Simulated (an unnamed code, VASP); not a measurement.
## Co: VASP beside the unnamed code

POSCAR

```
Co
1.0
    2.3269911697      0.0000000000      0.0000000000
    0.0000000000      2.3269911697      0.0000000000
    0.0000000000      0.0000000000      2.3269911697
Co
1
Direct
    0.0000000000      0.0000000000      0.0000000000
```

Contents of INCAR.step1:

```
SYSTEM = Co
ALGO = Normal
EDIFF = 1E-4
ENCUT = 520
GGA = PE
GGA_COMPAT = .FALSE.
ISMEAR = -1
LASPH = .TRUE.
LCHARG = .FALSE.
LMAXMIX = 4
LREAL = .FALSE.
LSORBIT = .TRUE.
LWAVE = .TRUE.
MAGMOM = 0 0 2.085
NBANDS = 20
NELM = 150
PREC = Accurate
SIGMA = 0.05
```

File INCAR.step2:

```
SYSTEM = Co
ALGO = Normal
EDIFF = 1E-7
ENCUT = 520
GGA_COMPAT = .FALSE.
ISIF = 2
ISMEAR = -1
ISTART = 1
LASPH = .TRUE.
LCHARG = .FALSE.
LMAXMIX = 4
LMIXTAU = .TRUE.
LORBIT = 11
LORBMOM = .TRUE.
LREAL = .FALSE.
LSORBIT = .TRUE.
LWAVE = .FALSE.
MAGMOM = 0 0 2.085
METAGGA = R2SCAN
NBANDS = 20
NELM = 150
PREC = Accurate
SIGMA = 0.05
```

Contents of KPOINTS:

```
k-points
0
G
  13 13 13
  0 0 0
```

Input for the unnamed code:

```yaml
crystal:
  lattice:
    - [2.3269911697, 0.0, 0.0]
    - [0.0, 2.3269911697, 0.0]
    - [0.0, 0.0, 2.3269911697]
  atoms:
    - { symbol: Co, position: [0.0, 0.0, 0.0], spin: 2.085, spin_axis: [0, 0, 1] }
hamiltonian:
  xc: r2scan
  pseudopotentials:
    kind: paw_fr
    paw:
      Co: "pseudopotentials/Co.paw"
basis:
  ecutwfc: 500
  fft_grid_basis: typed
kpoints:
  mp_grid: { grid: [13, 13, 13], shift: [0, 0, 0] }
magnetization:
  noncollinear: true
  spin_orbit: true
scf:
  occupations: { method: fermi_dirac, width: 0.05 }
```

Alike in both runs: task single point; functional r2SCAN; k mesh 13 × 13 × 13; occupations fermi-dirac, width 0.05 eV; non-collinear spin, spin-orbit coupling.

|  | VASP | unnamed code |
| --- | --- | --- |
| version | VASP 6.6.1 | unnamed code |
| potentials or method | VASP PAW PBE potentials, release 64 (Co) | plane waves (500 eV) with PAW, fully relativistic with spin-orbit coupling |
| plane-wave cutoff (eV) | 520 | 500 |
| valence electrons in the cell | 9 | 17 |

|  | VASP | unnamed code | unnamed code less VASP |
| --- | --- | --- | --- |
| net moment per atom (μB) | 2.02 | 2.04 | +0.018 |

VASP's potentials were made for PBE, not for r2SCAN. VASP's potentials hold 9 valence electrons a cell and the unnamed code's 17, so a difference there can come from the potentials and not from the codes.

Run times:

- unnamed code: 101 s of wall time on 1 thread of an Intel Xeon Platinum 8259CL (Skylake/Cascade Lake), started by `dft run input.yaml --threads 1 --pin off --max-ram 3584MiB --backend cpu --events-out ev --progress --plain --runs-dir out`.

Each time is that of a single run on a host shared with other jobs, which can slow it. A run may also have computed things that aren't shown. The unnamed code was a development build.
